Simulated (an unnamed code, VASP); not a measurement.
## Two plane-wave programs on Be4Se3

```
CELL_PARAMETERS angstrom
-0.01089 0.01988 4.66853
6.22711 0.00038 -0.01396
-3.11329 5.39318 0.03000
ATOMIC_POSITIONS crystal
Be 0.77704 0.99973 0.00023
Be 0.22294 0.00021 0.99977
Be 0.49999 0.33335 0.66668
Be 0.50002 0.66664 0.33329
Se 0.50285 0.31693 0.99997
Se 0.49485 0.00003 0.31698
Se 0.50231 0.68312 0.68307
```

Change from the starting cell: cell x1, atoms moved at random (sigma 0.05 Å) and cell strained at random (1.5 %), then relaxed without symmetry.

Alike in both runs: functional PBE; k mesh 4 × 3 × 3; occupations gaussian, width 0.1 eV; no spin polarisation.

The unnamed code relaxed the structure, and its values are those at the end. VASP's run is a single point on that final structure, the one shown.

|  | VASP | unnamed code |
| --- | --- | --- |
| version | VASP 6.6.1 | unnamed code |
| potentials or method | VASP PAW PBE potentials, release 64 (Be, Se) | scalar-relativistic, plane waves, PAW |
| plane-wave cutoff (eV) | 520 | 420 |
| valence electrons in the cell | 26 | 56 |

The unnamed code gave:

* gap on the k mesh at the Fermi level (eV): 0.79
* least direct gap on the mesh (eV): 1.20
* pressure (GPa): 0.0
* rms of the force components (eV/Å): 0.006

Question: Estimate VASP's values.

Answer: gap on the k mesh at the Fermi level (eV): 0.79; least direct gap on the mesh (eV): 1.20; pressure (GPa): 0.1; rms of the force components (eV/Å): 0.006.

VASP's potentials hold 26 valence electrons a cell and the unnamed code's 56, so a difference there can come from the potentials and not from the codes.

How long it took:

|  | unnamed code | VASP |
| --- | --- | --- |
| wall time | 50 s | not given |
| run on | 1 thread | 1 core |
| processor | Intel Xeon Platinum 8259CL (Skylake/Cascade Lake) | AMD EPYC 7R13 |
| launch command | `dft run input.yaml --threads 1 --pin off --max-ram 2560MiB --backend cpu --events-out ev --progress --plain --runs-dir out` | `mpirun -np 1 vasp_std > vasp.out` |

Each time is that of a single run on a shared host, so it is rough. The unnamed code's time covers its whole relaxation, of 5 steps. The unnamed code was a development build. These times show the scale of the cost.
